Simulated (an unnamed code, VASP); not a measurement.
One calculation of YAl3N4, two programs

The input POSCAR:

```
YAl3N4
1.0
    3.2497235821      0.0000000000      0.0000000000
   -1.6248617911      2.8143431774      0.0000000000
    0.0000000000      0.0000000000     10.6192425407
Al Y N
3 1 4
Direct
    0.3333333333      0.6666666667      0.0220007845
    0.3333333333      0.6666666667      0.4782898755
    0.6666666667      0.3333333333      0.2499865239
    0.6666666667      0.3333333333      0.7469657657
    0.3333333333      0.6666666667      0.2002963223
    0.3333333333      0.6666666667      0.6549698019
    0.6666666667      0.3333333333      0.4286168014
    0.6666666667      0.3333333333      0.9688741247
```

The input INCAR.step1:

```
PREC = Accurate
ENCUT = 520
EDIFF = 1E-5
ISMEAR = 0
SIGMA = 0.01
LREAL = F
LASPH = T
NELM = 80
ALGO = Normal
ISIF = 2
LWAVE = T
LCHARG = F
NBANDS = 30
GGA = PE
KPAR = 2
```

File INCAR.step2:

```
PREC = Accurate
ENCUT = 520
EDIFF = 1E-6
ISMEAR = 0
SIGMA = 0.01
LREAL = F
LASPH = T
NELM = 80
ALGO = Normal
ISIF = 2
LWAVE = F
LCHARG = F
GGA = PE
LHFCALC = T
AEXX = 0.25
PRECFOCK = Fast
NBANDS = 30
ISTART = 1
KPAR = 2
```

File KPOINTS:

```
Automatic mesh
0
Gamma
  6 6 2
```

Input for the unnamed code:

```yaml
crystal:
  lattice:
    - [3.2497235821, 0.0, 0.0]
    - [-1.6248617911, 2.8143431774, 0.0]
    - [0.0, 0.0, 10.6192425407]
  atoms:
    - { symbol: Al, position: [0.3333333333, 0.6666666667, 0.0220007845] }
    - { symbol: Al, position: [0.3333333333, 0.6666666667, 0.4782898755] }
    - { symbol: Al, position: [0.6666666667, 0.3333333333, 0.2499865239] }
    - { symbol: "Y", position: [0.6666666667, 0.3333333333, 0.7469657657] }
    - { symbol: "N", position: [0.3333333333, 0.6666666667, 0.2002963223] }
    - { symbol: "N", position: [0.3333333333, 0.6666666667, 0.6549698019] }
    - { symbol: "N", position: [0.6666666667, 0.3333333333, 0.4286168014] }
    - { symbol: "N", position: [0.6666666667, 0.3333333333, 0.9688741247] }
kpoints:
  mp_grid: { grid: [6, 6, 2] }
  band_path:
    path:
      - [0.0, 0.0, 0.0]
      - [0.5, 0.0, 0.0]
      - [0.3333333333, 0.3333333333, 0.0]
      - [0.0, 0.0, 0.5]
      - [0.5, 0.0, 0.5]
      - [0.3333333333, 0.3333333333, 0.5]
    npoints: 1
hamiltonian:
  xc: pbe0
scf:
  occupations: { method: fixed }
  n_extra_bands: 6
output:
  forces: true
  stress: true
  eigenvalues: true
```

Alike in both runs: task single point; functional PBE0; k mesh 6 × 6 × 2; no spin polarisation.

```csv
,VASP,unnamed code
version,VASP 6.6.1,unnamed code
potentials or method,"VASP PAW PBE potentials, release 64 (Al, Y_sv, N)","plane waves, PAW"
plane-wave cutoff (eV),520,420
occupations,"gaussian, width 0.01 eV",fixed
valence electrons in the cell,40,40
```

|  | VASP | unnamed code | unnamed code less VASP |
| --- | --- | --- | --- |
| gap on the k mesh at the Fermi level (eV) | 4.17 | 4.15 | -0.018 |
| pressure (GPa) | -1.0 | -0.7 | +0.23 |
| traceless stress, the component that is largest in VASP (GPa) | -0.38 | -0.51 | -0.127 |
| rms of the force components (eV/Å) | 0.076 | 0.075 | -0.0007 |

Atom by atom the forces differ by 0.006 eV/Å (rms over components). The unnamed code's warnings: stress exchange threshold loose, stress scf threshold loose.

Time and hardware:

|  | unnamed code | VASP |
| --- | --- | --- |
| wall time | 42 s | not given |
| run on | 4 threads | 2 cores (one MPI rank each) |
| processor | Intel Xeon Platinum 8488C (Sapphire Rapids) | Intel Xeon Platinum 8259CL (Skylake/Cascade Lake) |
| launch command | `dft run input.yaml --threads 4 --pin off --max-ram 6451MiB --backend cpu --events-out ev --progress --plain --runs-dir out` | `mpirun -np 2 vasp_std > vasp.out` |

Each time is that of a single run on a shared host, so it is rough. A time includes anything else that the run computed. The unnamed code was a development build.
